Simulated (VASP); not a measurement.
InSb: single point with PBE+D3(BJ)

The system is InSb, a slab with vacuum.

```
In Sb
1.0
     4.76873    0.00000    0.00000
    -2.38436    4.12984    0.00000
     0.00000    0.00000   28.00000
In Sb
1 1
Direct
  0.33333 0.66667 0.51004
  0.66667 0.33333 0.48996
```

- Program: VASP 6.6.1
- Task: single point
- Functional: PBE
- Dispersion: D3(BJ)
- Potentials or basis: VASP PAW PBE potentials, release 64 (In_d, Sb)
- Cutoff: 400 eV
- k mesh: 12 × 12 × 1
- Occupations: gaussian, width 0.1 eV
- Spin: no spin polarisation
- Dipole correction: yes
- Further INCAR settings: ALGO = Normal; EDIFF = 1e-06; NBANDS = 16; NELMDL = -8

```yaml
Largest_force: 0.227 eV/Å
Band_gap_on_the_k_mesh: zero (bands 9 and 10 overlap by 0.01 eV)
Dispersion_energy_per_atom: -0.133 eV
```

Forces in eV/Å, atoms in the order of the input:
```
In   0.000  0.000  0.227
Sb   0.000  0.000 -0.227
```

Levels at points of the mesh, in eV from the Fermi level:
```csv
k point,band 5,band 6,band 7,band 8,band 9,band 10,band 11,band 12,band 13,band 14
"(0.00, 0.00, 0.00)",-14.33,-9.35,-2.09,-0.40,-0.40,-0.06,3.16,3.77,3.77,4.55
"(0.50, 0.00, 0.00)",-14.31,-8.37,-5.16,-1.48,-0.42,1.24,2.02,5.40,5.99,6.41
```

It took 2.2 min on 1 thread of Intel Xeon 8481C (shared host), peak memory 0.52 GiB.

Caveat: spin-orbit coupling is left out, which moves the levels of the heavy elements.
